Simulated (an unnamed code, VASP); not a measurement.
## Sc3BP4 in VASP and in the unnamed code

```
CELL_PARAMETERS angstrom
5.72217 0.00000 0.00000
-2.86108 4.95554 0.00000
0.00000 0.00000 5.09714
ATOMIC_POSITIONS crystal
Sc 0.50000 0.00000 0.50000
Sc 0.00000 0.50000 0.50000
Sc 0.50000 0.50000 0.50000
B 0.00000 0.00000 0.00000
P 0.50000 0.00000 0.00000
P 0.00000 0.50000 0.00000
P 0.50000 0.50000 0.00000
P 0.00000 0.00000 0.50000
```

Alike in both runs: functional PBE; k mesh 4 × 4 × 2; occupations gaussian, width 0.2 eV; no spin polarisation.

The unnamed code relaxed the structure, and its values are those at the end. VASP's run is a single point on that final structure, the one shown.

|  | VASP | unnamed code |
| --- | --- | --- |
| version | VASP 6.6.1 | unnamed code |
| potentials or method | VASP PAW PBE potentials, release 64 (Sc_sv, B, P) | scalar-relativistic, plane waves, PAW |
| plane-wave cutoff (eV) | 500 | 420 |
| valence electrons in the cell | 56 | 56 |

VASP gave:

| Property | Result |
| --- | --- |
| gap on the k mesh at the Fermi level (eV) | none |
| pressure (GPa) | -0.2 |

**Question.** Which values does the unnamed code return?

**Answer.** gap on the k mesh at the Fermi level (eV): none; pressure (GPa): -0.3.

A gap of «none» marks a metal or a gap that the smearing closes.

The k mesh is coarse, so the values compare programs but aren't converged.

How long it took:

- unnamed code: 43 s of wall time on 1 thread of an AMD EPYC 7B13 (Zen 3), started by `dft run input.yaml --threads 1 --pin off --max-ram 2560MiB --backend cpu --events-out ev --progress --plain --runs-dir out`.

Each run was timed once on a shared host, so it is rough. The unnamed code's time covers its whole relaxation, of 16 steps. The unnamed code was a development build. These times show the scale of the cost.
